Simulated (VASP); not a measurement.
# N (Pm-3m) in VASP: notebook

The runs below take N through single point, relaxation of cell and atoms, with r2SCAN.

Program: VASP 6.6.1. These are calculated values, not measurements. Logs are shortened: lines on timing, memory, paths and dates and some standing lists are left out, and cuts for length are marked.

## Step 1: The cell of the first run

It takes space group Pm-3m (No. 221, cubic). Conventional cell: a = 1.889 Å, b = 1.889 Å, c = 1.889 Å, α = 90.00°, β = 90.00°, γ = 90.00°. Within 2.5 Å of N (site symmetry m-3m) lie 6 N at 1.89 Å.

## Step 2: Single point, r2SCAN

Contents of POSCAR:

```
N
1.0
    1.8891879181      0.0000000000      0.0000000000
    0.0000000000      1.8891879181      0.0000000000
    0.0000000000      0.0000000000      1.8891879181
N
1
Direct
    0.0000000000      0.0000000000      0.0000000000
```

Contents of INCAR.step1:

```
SYSTEM = N
PREC = Accurate
ENCUT = 660
ISMEAR = 0
SIGMA = 0.1
LREAL = .False.
LASPH = .True.
NELM = 120
NBANDS = 8
GGA = PE
ALGO = Normal
EDIFF = 1E-5
LWAVE = .True.
LCHARG = .False.
GGA_COMPAT = .False.
```

Contents of INCAR.step2:

```
SYSTEM = N
PREC = Accurate
ENCUT = 660
EDIFF = 1E-6
ISMEAR = 0
SIGMA = 0.1
LREAL = .False.
LASPH = .True.
NELM = 120
ALGO = Normal
ISIF = 2
LWAVE = .False.
LCHARG = .False.
METAGGA = R2SCAN
LMIXTAU = .True.
NBANDS = 8
ISTART = 1
GGA_COMPAT = .False.
```

Contents of KPOINTS:

```
Automatic mesh
0
Gamma
  10 10 10
  0 0 0
```

Potentials or basis: VASP PAW PBE potentials, release 64 (N).

Run with:

```bash
$ cat potpaw_PBE.64/N/POTCAR > POTCAR
$ cp INCAR.step1 INCAR
$ mpirun -np 1 vasp_std > vasp.out
$ cp INCAR.step2 INCAR
$ mpirun -np 1 vasp_std > vasp.out
```

OUTCAR:

```text
SYSTEM = N
   PREC = Accurate
   ENCUT = 660
   EDIFF = 1E-6
   ISMEAR = 0
   LREAL = .False.
   LASPH = .True.
   NELM = 120
   ISIF = 2
   METAGGA = R2SCAN
   ISTART = 1

 ion  position               nearest neighbor table
   1  0.000  0.000  0.000-

  LATTYP: Found a simple cubic cell.
 ALAT       =     1.8891879181

  Lattice vectors:

 A1 = (   1.8891879181,   0.0000000000,   0.0000000000)
 A2 = (   0.0000000000,   1.8891879181,   0.0000000000)
 A3 = (   0.0000000000,   0.0000000000,   1.8891879181)

Analysis of symmetry for initial positions (statically):
=====================================================================
 Subroutine PRICEL returns:
 Original cell was already a primitive cell.

 Routine SETGRP: Setting up the symmetry group for a
 simple cubic supercell.

 Subroutine GETGRP returns: Found 48 space group operations
 (whereof 48 operations were pure point group operations)
 out of a pool of 48 trial point group operations.

The static configuration has the point symmetry O_h .

Analysis of symmetry for dynamics (positions and initial velocities):
=====================================================================
 Subroutine PRICEL returns:
 Original cell was already a primitive cell.

 Routine SETGRP: Setting up the symmetry group for a
 simple cubic supercell.

 Subroutine GETGRP returns: Found 48 space group operations
 (whereof 48 operations were pure point group operations)
 out of a pool of 48 trial point group operations.

The dynamic configuration has the point symmetry O_h .

 Subroutine INISYM returns: Found 48 space group operations
 (whereof 48 operations are pure point group operations),
 and found     1 'primitive' translations

----------------------------------------------------------------------------------------

                                     Primitive cell

  volume of cell :       6.7426

  direct lattice vectors                    reciprocal lattice vectors
     1.889187918  0.000000000  0.000000000     0.529327967  0.000000000  0.000000000
     0.000000000  1.889187918  0.000000000     0.000000000  0.529327967  0.000000000
     0.000000000  0.000000000  1.889187918     0.000000000  0.000000000  0.529327967

  length of vectors
     1.889187918  1.889187918  1.889187918     0.529327967  0.529327967  0.529327967

  position of ions in fractional coordinates (direct lattice)
     0.000000000  0.000000000  0.000000000

  ion indices of the primitive-cell ions
   primitive index   ion index
                 1           1

----------------------------------------------------------------------------------------

 KPOINTS: Automatic mesh

Automatic generation of k-mesh.
 Grid dimensions read from file:
 generate k-points for:   10   10   10

 Generating k-lattice:

  Cartesian coordinates                     Fractional coordinates (reciprocal lattice)
     0.052932797  0.000000000  0.000000000     0.100000000  0.000000000  0.000000000
     0.000000000  0.052932797  0.000000000     0.000000000  0.100000000  0.000000000
     0.000000000  0.000000000  0.052932797     0.000000000  0.000000000  0.100000000

  Length of vectors
     0.052932797  0.052932797  0.052932797

  Shift w.r.t. Gamma in fractional coordinates (k-lattice)
     0.000000000  0.000000000  0.000000000

 Subroutine IBZKPT returns following result:
 ===========================================

 Found     56 irreducible k-points:

 Following reciprocal coordinates:
            Coordinates               Weight
  0.000000  0.000000  0.000000      1.000000
  0.100000  0.000000  0.000000      6.000000
  0.200000  0.000000  0.000000      6.000000
  0.300000  0.000000  0.000000      6.000000
  0.400000  0.000000  0.000000      6.000000
  0.500000  0.000000  0.000000      3.000000
[... 16 lines left out ...]
  0.200000  0.100000  0.100000     24.000000
  0.300000  0.100000  0.100000     24.000000
 [... further k-points ...]
   k-points           NKPTS =     56   k-points in BZ     NKDIM =     56   number of bands    NBANDS=      8
   number of dos      NEDOS =    301   number of ions     NIONS =      1
   total plane-waves  NPLWV =   4096
   dimension x,y,z NGX =    16 NGY =   16 NGZ =   16
   dimension x,y,z NGXF=    32 NGYF=   32 NGZF=   32
   ions per type =               1
   NGX,Y,Z   is equivalent  to a cutoff of  14.08, 14.08, 14.08 a.u.
   NGXF,Y,Z  is equivalent  to a cutoff of  28.16, 28.16, 28.16 a.u.
 SYSTEM =  N
   PREC   = accura    normal or accurate (medium, high low for compatibility)
   ISTART =      1    job   : 0-new  1-cont  2-samecut
   ICHARG =      0    charge: 1-file 2-atom 10-const
   ISPIN  =      1    spin polarized calculation?
   LNONCOLLINEAR =      F non collinear calculations
   LSORBIT =      F    spin-orbit coupling
   LASPH  =      T    aspherical Exc in radial PAW
   ENCUT  =  660.0 eV  48.51 Ry    6.96 a.u.   3.96  3.96  3.96*2*pi/ulx,y,z
   NELM   =    120;   NELMIN=  2; NELMDL=  0     # of ELM steps
   EDIFF  = 0.1E-05   stopping-criterion for ELM
   LREAL  =      F    real-space projection
   EDIFFG = 0.1E-04   stopping-criterion for IOM
   NSW    =      0    number of steps for IOM
   IBRION =     -1    ionic relax: 0-MD 1-quasi-New 2-CG
   NFREE  =      0    steps in history (QN), initial steepest desc. (CG)
   ISIF   =      2    stress and relaxation
   ISYM   =      2    0-nonsym 1-usesym 2-fastsym
   POTIM  = 0.5000    time-step for ionic-motion
   TEBEG  =    0.0;   TEEND  =   0.0 temperature during run
   PSTRESS=    0.0 pullay stress
   NELECT =       5.0000    total number of electrons
   NUPDOWN=      -1.0000    fix difference up-down
   EMIN   =  10.00;   EMAX   =-10.00  energy-range for DOS
   EFERMI =   0.00;   METHOD = LEGACY
   ISMEAR =     0;   SIGMA  =   0.10  broadening in eV -4-tet -1-fermi 0-gaus
   EFERMI_NEDOS =   21; number of points for ismear=-14 and -15
   IALGO  =     38    algorithm
   IMIX   =      4    mixing-type and parameters
     AMIX     =   0.40;   BMIX     =  1.00
     AMIX_MAG =   1.60;   BMIX_MAG =  1.00
  volume/ion in A,a.u.               =       6.74        45.50
  Fermi-wavevector in a.u.,A,eV,Ry     =   1.481800  2.800197 29.874749  2.195732
  Thomas-Fermi vector in A             =   2.595666
   LORBIT       =      0    0 simple, 1 ext, 2 COOP (PROOUT), +10 PAW based schemes
   METAGGA = R2SCAN    functional components
   LHFCALC =     F    Hartree Fock is set to
   AEXX    =    0.0000 exact exchange contribution
   IVDW    =     0    specifies the selected vdW correction
   LEPSILON=     F    determine dielectric tensor
   LRPA    =     F    only Hartree local field effects (RPA)
 non-spin polarized calculation
 Gauss-broadening in eV      SIGMA  =   0.10
  energy-cutoff  :      660.00
  volume of cell :        6.74
 maximum number of plane-waves:       280
 NGX is ok and might be reduce to    16

 number of electron       5.0000000 magnetization

 Free energy of the ion-electron system (eV)
  ---------------------------------------------------
  ext. energy  EPLUGINS =         0.00000000
  ---------------------------------------------------
  free energy    TOTEN  =        -5.77562636 eV

  energy without entropy =       -5.77472365  energy(sigma->0) =       -5.77517501

 E-fermi :   6.8801     XC(G=0): -14.0005

 val. band max:        6.2687200061   @ k =   0.2000   0.2000   0.1000
 cond. band min:       6.8801126407   @ k =   0.2000   0.2000   0.2000
 fundamental gap:      0.6113926346
 Fermi energy:         6.8801126137

 k-point     1 :       0.0000    0.0000    0.0000
  band No.  band energies     occupation
      1     -16.3484      2.00000
      2      11.1140      0.00000
      3      11.1140      0.00000
      4      11.1140      0.00000
      5      29.7739      0.00000
      6      33.3470      0.00000
      7      33.3470      0.00000
      8      57.5834      0.00000

 k-point     2 :       0.1000    0.0000    0.0000
  band No.  band energies     occupation
      1     -16.0084      2.00000
      2       9.4533      0.00000
      3      11.2773      0.00000
      4      11.2773      0.00000
      5      30.0582      0.00000
      6      33.7389      0.00000
      7      34.9085      0.00000
      8      56.1344      0.00000

 k-point     3 :       0.2000    0.0000    0.0000
  band No.  band energies     occupation
      1     -15.0034      2.00000
      2       5.7319      2.00000
      3      11.7216      0.00000
      4      11.7216      0.00000
      5      30.6534      0.00000
      6      34.8920      0.00000
      7      38.0129      0.00000
      8      52.7705      0.00000

 k-point     4 :       0.3000    0.0000    0.0000
  band No.  band energies     occupation
      1     -13.3968      2.00000
      2       1.5708      2.00000
      3      12.3092      0.00000
      4      12.3092      0.00000
      5      31.4225      0.00000
      6      36.7073      0.00000
      7      39.8856      0.00000
      8      49.2961      0.00000

 k-point     5 :       0.4000    0.0000    0.0000
  band No.  band energies     occupation
      1     -11.4233      2.00000
      2      -2.1010      2.00000
      3      12.8209      0.00000
      4      12.8209      0.00000
      5      32.1744      0.00000
      6      38.8349      0.00000
      7      40.0141      0.00000
      8      46.8412      0.00000
[... 177 lines left out ...]
 k-point    22 :       0.1000    0.1000    0.1000
  band No.  band energies     occupation
      1     -15.3318      2.00000
      2       9.6019      0.00000
      3       9.6019      0.00000
      4      10.3135      0.00000
      5      30.4845      0.00000
      6      36.1041      0.00000
      7      36.1041      0.00000
      8      53.1231      0.00000

 k-point    23 :       0.2000    0.1000    0.1000
  band No.  band energies     occupation
      1     -14.3338      2.00000
      2       6.1491      2.00000
      3      10.1165      0.00000
      4      10.6732      0.00000
      5      30.6615      0.00000
      6      36.9868      0.00000
      7      38.8765      0.00000
      8      50.3818      0.00000

 k-point    24 :       0.3000    0.1000    0.1000
  band No.  band energies     occupation
      1     -12.7396      2.00000
      2       2.0812      2.00000
      3      10.8060      0.00000
      4      11.3661      0.00000
      5      30.5861      0.00000
      6      38.2713      0.00000
      7      40.3615      0.00000
      8      46.1943      0.00000

 [... further k-points ...]

------------------------ aborting loop because EDIFF is reached ----------------------------------------

  FORCE on cell =-STRESS in cart. coord.  units (eV):
  Direction    XX          YY          ZZ          XY          YZ          ZX
  --------------------------------------------------------------------------------------
  -------------------------------------------------------------------------------------
  Total       -0.6319429     -0.6319429     -0.6319429      0.0000000      0.0000000      0.0000000
  in kB     -150.1630050   -150.1630050   -150.1630050      0.0000000      0.0000000      0.0000000
  external PRESSURE =    -150.1630050 kB  Pullay stress =       0.0000000 kB

 VOLUME and BASIS-vectors are now :
 -----------------------------------------------------------------------------
  energy-cutoff  :      660.00
  volume of cell :        6.74
      direct lattice vectors                 reciprocal lattice vectors
     1.889187918  0.000000000  0.000000000     0.529327967  0.000000000  0.000000000
     0.000000000  1.889187918  0.000000000     0.000000000  0.529327967  0.000000000
     0.000000000  0.000000000  1.889187918     0.000000000  0.000000000  0.529327967

 POSITION                                       TOTAL-FORCE (eV/Angst)
 -----------------------------------------------------------------------------------
      0.00000      0.00000      0.00000         0.000000      0.000000      0.000000
 -----------------------------------------------------------------------------------
    total drift:                                0.000000      0.000000      0.000000

  FREE ENERGIE OF THE ION-ELECTRON SYSTEM (eV)
  ---------------------------------------------------
  free  energy   TOTEN  =        -5.7756263587 eV

  energy  without entropy=       -5.7747236535  energy(sigma->0) =       -5.77517501
```

It took 11 s on 1 thread of Intel Xeon 8481C, shared host; peak memory 0.11 GiB.

Results:

| Quantity | Value |
| --- | --- |
| Free energy | -5.7756 eV |
| Pressure | -15.0 GPa |
| Band gap on the k mesh | zero (an odd number of electrons rules out a gap without spin polarisation) |

Caveat: the cell stands under tension; the PAW data sets were made with another functional, which shifts forces and pressure a little; an odd number of electrons without spin polarisation forces a metal; a magnetic or distorted state may lie lower.

## Step 3: Single point, r2SCAN

This run uses another cell than the first one, of 6.32 Å³/atom.

Contents of POSCAR:

```
N
1.0
    1.8491949012      0.0000000000      0.0000000000
    0.0000000000      1.8491949012      0.0000000000
    0.0000000000      0.0000000000      1.8491949012
N
1
Direct
    0.0000000000      0.0000000000      0.0000000000
```

Contents of INCAR.step1:

```
PREC = Accurate
ENCUT = 660
ISMEAR = 0
SIGMA = 0.1
LREAL = F
LASPH = T
NELM = 120
NBANDS = 8
GGA = PE
ALGO = Normal
EDIFF = 1E-5
LWAVE = T
LCHARG = F
GGA_COMPAT = F
```

Contents of INCAR.step2:

```
PREC = Accurate
ENCUT = 660
EDIFF = 1E-6
ISMEAR = 0
SIGMA = 0.1
LREAL = F
LASPH = T
NELM = 120
ALGO = Normal
ISIF = 2
LWAVE = F
LCHARG = F
METAGGA = R2SCAN
LMIXTAU = T
NBANDS = 8
ISTART = 1
GGA_COMPAT = F
```

Contents of KPOINTS:

```
Automatic mesh
0
Gamma
  10 10 10
```

Potentials or basis: VASP PAW PBE potentials, release 64 (N).

Run with:

```bash
$ cat potpaw_PBE.64/N/POTCAR > POTCAR
$ cp INCAR.step1 INCAR
$ mpirun -np 1 vasp_std > vasp.out
$ cp INCAR.step2 INCAR
$ mpirun -np 1 vasp_std > vasp.out
```

Wall time 9 s (1 thread of Intel Xeon 8481C, shared host); peak memory 0.11 GiB.

It converged, with:

- Free energy: -5.7955 eV
- Pressure: -0.3 GPa
- Band gap on the k mesh: zero (an odd number of electrons rules out a gap without spin polarisation)

Levels at points of the mesh, in eV from the Fermi level:
| k point | band 1 | band 2 | band 3 | band 4 | band 5 | band 6 |
| --- | --- | --- | --- | --- | --- | --- |
| (0.00, 0.00, 0.00) | -24.12 | 4.59 | 4.59 | 4.59 | 24.25 | 27.04 |
| (0.50, 0.00, 0.00) | -17.45 | -11.54 | 6.68 | 6.68 | 26.68 | 34.04 |
| (0.50, 0.50, 0.00) | -10.98 | -7.06 | -7.06 | 8.38 | 11.15 | 38.55 |
| (0.50, 0.50, 0.50) | -4.52 | -3.51 | -3.51 | -3.51 | 19.79 | 19.79 |

Caveat: the PAW data sets were made with another functional, which shifts forces and pressure a little; an odd number of electrons without spin polarisation forces a metal; a magnetic or distorted state may lie lower.

## Step 4: Relaxation of cell and atoms, r2SCAN

Contents of POSCAR:

```
N
1.0
    1.8891879181      0.0000000000      0.0000000000
    0.0000000000      1.8891879181      0.0000000000
    0.0000000000      0.0000000000      1.8891879181
N
1
Direct
    0.0000000000      0.0000000000      0.0000000000
```

Contents of INCAR.step1:

```
SYSTEM = N
PREC = Accurate
ENCUT = 660
ISMEAR = 0
SIGMA = 0.1
LREAL = .False.
LASPH = .True.
NELM = 120
GGA = PE
ALGO = Normal
EDIFF = 1E-5
LWAVE = .True.
LCHARG = .False.
GGA_COMPAT = .False.
IBRION = 2
ISIF = 3
EDIFFG = -0.005
NELMIN = 4
NSW = 100
```

Contents of INCAR.step2:

```
SYSTEM = N
PREC = Accurate
ENCUT = 660
EDIFF = 1E-7
ISMEAR = 0
SIGMA = 0.1
LREAL = .False.
LASPH = .True.
NELM = 120
ALGO = Normal
ISIF = 3
LWAVE = .False.
LCHARG = .False.
METAGGA = R2SCAN
LMIXTAU = .True.
IBRION = 2
NSW = 80
EDIFFG = -0.05
ISTART = 1
GGA_COMPAT = .False.
NELMIN = 4
```

Contents of KPOINTS:

```
Automatic mesh
0
Gamma
  10 10 10
  0 0 0
```

Run with:

```bash
$ cat potpaw_PBE.64/N/POTCAR > POTCAR
$ cp INCAR.step1 INCAR
$ mpirun -np 1 vasp_std > vasp.out
$ cp INCAR.step2 INCAR
$ mpirun -np 1 vasp_std > vasp.out
```

It took 13 s on 1 thread of Intel Xeon 8481C, shared host; peak memory 0.11 GiB.

Results (log left out):

```yaml
Free_energy: -5.7968 eV
Relaxed_volume: 6.32 Å³/atom
Relaxed_cell: a = 1.849 Å, b = 1.849 Å, c = 1.849 Å, α = 90.00°, β = 90.00°, γ = 90.00°
Space_group_after_relaxing_to_0.1_Å: Pm-3m (No. 221)
Energy_gained_by_relaxing: 21.2 meV/atom
Ionic_steps: 3
Pressure_after_relaxing: 0.0 GPa
Band_gap_on_the_k_mesh: zero (an odd number of electrons rules out a gap without spin polarisation)
```

Step by step:
| step | energy change (eV) | largest force (eV/Å) | pressure (GPa) | volume (Å³) |
| --- | --- | --- | --- | --- |
| 1 | 0.0000 | 0.0000 | -15.05 | 6.74 |
| 2 | -0.0171 | 0.0000 | 7.83 | 6.14 |
| 3 | -0.0212 | 0.0000 | 0.01 | 6.32 |

Final structure:
```cif
data_structure
_symmetry_space_group_name_H-M 'P 1'
_symmetry_Int_Tables_number 1
_cell_length_a 1.8485
_cell_length_b 1.8485
_cell_length_c 1.8485
_cell_angle_alpha 90.000
_cell_angle_beta 90.000
_cell_angle_gamma 90.000
_cell_volume 6.32
loop_
_atom_site_label
_atom_site_type_symbol
_atom_site_fract_x
_atom_site_fract_y
_atom_site_fract_z
_atom_site_occupancy
N1 N 0.00000 0.00000 0.00000 1
```

Levels at points of the mesh, in eV from the Fermi level:
```
           k point  band 1  band 2  band 3  band 4  band 5  band 6
(0.00, 0.00, 0.00)  -24.14    4.60    4.60    4.60   24.27   27.05
(0.50, 0.00, 0.00)  -17.46  -11.56    6.69    6.69   26.70   34.70
(0.50, 0.50, 0.00)  -10.98   -7.07   -7.07    8.40   11.15   38.57
(0.50, 0.50, 0.50)   -4.51   -3.51   -3.51   -3.51   19.79   19.79
```

Caveat: the PAW data sets were made with another functional, which shifts forces and pressure a little; an odd number of electrons without spin polarisation forces a metal; a magnetic or distorted state may lie lower.

## Step 5: Summary

| task | cell | gap on the mesh (eV) | pressure (GPa) |
| --- | --- | --- | --- |
| single point | a = 1.889 Å, 1 atom | none | -15.0 |
| single point | a = 1.849 Å, 1 atom | none | -0.3 |
| relaxation of cell and atoms | relaxed from a = 1.889 Å, 1 atom | none | 0.0 |

Alike in all rows: level r2SCAN; potentials or basis VASP PAW PBE potentials, release 64 (N); no spin polarisation; k mesh 10 × 10 × 10; cutoff (eV) 660; smearing gaussian 0.1 eV.

Caveats: the PAW data sets were made with another functional, which shifts forces and pressure a little; an odd number of electrons without spin polarisation forces a metal; a magnetic or distorted state may lie lower; the cell stands under tension (at least some runs).

Absolute energies hang on the potentials; compare differences alone.

The gap in the log of VASP goes by the Fermi energy; the results here count the filled bands.